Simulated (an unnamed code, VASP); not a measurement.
# GaP in VASP and in the unnamed code

```
Ga P
1.0
     0.00000    2.72525    2.72525
     2.72525    0.00000    2.72525
     2.72525    2.72525    0.00000
Ga P
1 1
Direct
  0.00000 0.00000 0.00000
  0.75000 0.75000 0.75000
```

Alike in both runs: task relaxation of cell and atoms; functional HF; k mesh 4 × 4 × 4; occupations fermi-dirac, width 0.05 eV; no spin polarisation.

```csv
,VASP,unnamed code
version,VASP 6.6.1,unnamed code
potentials or method,"VASP PAW PBE potentials, release 64 (Ga_d, P)",unnamed-code PAW
plane-wave cutoff (eV),600,420
valence electrons in the cell,18,18
```

VASP gave:

- gap on the k mesh at the Fermi level, each at its own relaxed structure (eV): 7.92
- relaxed volume (Å³/atom): 21.27
- relaxed length of the cell vector where the two differ most in proportion (Å): 3.918

What did the unnamed code give for the same quantities?

gap on the k mesh at the Fermi level, each at its own relaxed structure (eV): 7.78; relaxed volume (Å³/atom): 21.42; relaxed length of the cell vector where the two differ most in proportion (Å): 3.928.

VASP's potentials were made for PBE, not for HF.

The k mesh is coarse, so the values compare programs but aren't converged. Noted on the unnamed code's run: the plane-wave basis is chosen anew once the cell has moved, so the energies of steps on either side of that aren't comparable.

Cost of the runs:

- unnamed code: 27 s of wall time on 2 threads of an Arm Neoverse V2, started by `dft run input.yaml --threads 2 --pin off --max-ram 5632MiB --backend cpu --events-out ev --progress --plain --runs-dir out`.

Each time is that of a single run on a shared host, so it is rough. The unnamed code's time covers its whole relaxation, of 5 steps. The unnamed code was a development build.
